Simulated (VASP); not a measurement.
Ta3N: single point with PBE

Ta3N, a slab with vacuum:

```
Ta N
1.0
     2.87431    0.00000    0.00000
    -0.95810    2.70993    0.00000
     0.00000    0.00000   20.02669
Ta N
3 1
Cartesian
  0.9581 1.3550 4.0000
  0.0000 0.0000 6.2637
  0.9581 1.3550 8.5267
  0.6387 3.6132 10.1264
```

```yaml
Program: VASP 6.6.1
Task: single point
Functional: PBE
Potentials_or_basis: VASP PAW PBE potentials, release 64 (Ta_pv, N)
Cutoff: 520 eV
k_mesh: 10 × 10 × 1
Occupations: gaussian, width 0.1 eV
Spin: no spin polarisation
Dipole_correction: yes
Further_INCAR_settings: ALGO = Normal; EDIFF = 1e-07; NBANDS = 27
```

* Largest force: 2.368 eV/Å
* Band gap on the k mesh: zero (bands 19 and 20 overlap by 0.32 eV)

Forces on the atoms (eV/Å):
```
Ta  -0.056  0.040  0.230
Ta  -0.013  0.009 -1.456
Ta  -1.770  1.252  0.952
N    1.840 -1.301  0.274
```

Levels at points of the mesh, in eV from the Fermi level:
```
           k point  band 17  band 18  band 19  band 20  band 21  band 22
(0.00, 0.00, 0.00)    -0.52     0.02     0.02     0.90     0.93     1.90
(0.50, 0.00, 0.00)    -1.02    -0.35     0.09     1.34     2.08     3.10
(0.50, 0.50, 0.00)    -1.66    -0.49     0.04     2.09     2.33     2.56
```

Wall time 6.1 min on 1 thread of Intel(R) Xeon(R) 6975P-C (Granite Rapids), with other jobs on the host, peak memory 0.33 GiB.

Caveat: spin-orbit coupling is left out, which moves the levels of the heavy elements.
